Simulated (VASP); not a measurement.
Runs of VASP 6.6.1 on B. The structure is that of space group Fm-3m (No. 225), or close to it. The cells are those of the table. 

```csv
task,level,potentials or basis,cell,cutoff (eV),gap on the mesh (eV),pressure (GPa)
electric field gradients,LDA,"VASP PAW LDA potentials, release 64 (B)","a = 2.026 Å, angles 60.0°, 1 atom",420,none,-8.4
single point,LDA,"VASP PAW LDA potentials, release 64 (B)","a = 1.998 Å, angles 60.0°, 1 atom",500,none,(b)
single point,PBEsol,"VASP PAW PBE potentials, release 64 (B)","a = 2.026 Å, angles 60.0°, 1 atom",500,none,-2.5
single point,LDA,"VASP PAW LDA potentials, release 64 (B)","a = 2.026 Å, angles 60.0°, 1 atom",500,none,-8.5
single point,r2SCAN,"VASP PAW PBE potentials, release 64 (B)","a = 2.026 Å, angles 60.0°, 1 atom",550,none,(a)
```

Alike in all rows: no spin polarisation; k mesh 16 × 16 × 16; smearing fermi-dirac 0.08 eV.

Question: Estimate the missing entries.

Answer: (a) -3.5; (b) 2.9.

Caveats: the PAW data sets were made with another functional, which shifts forces and pressure a little (some runs).

A gap of «none» marks levels without a gap at the run's occupations.

Time and hardware: 4 timed runs behind this took 4.8 to 25 s of wall time each, on one MPI rank of Intel Xeon 8259CL. For example: PBEsol single point, 5.4 s; LDA single point, 6.5 s; r2SCAN single point, 25 s. The times give a sense of scale, and aren't a controlled comparison. The hosts were shared with other jobs, which can slow a run.
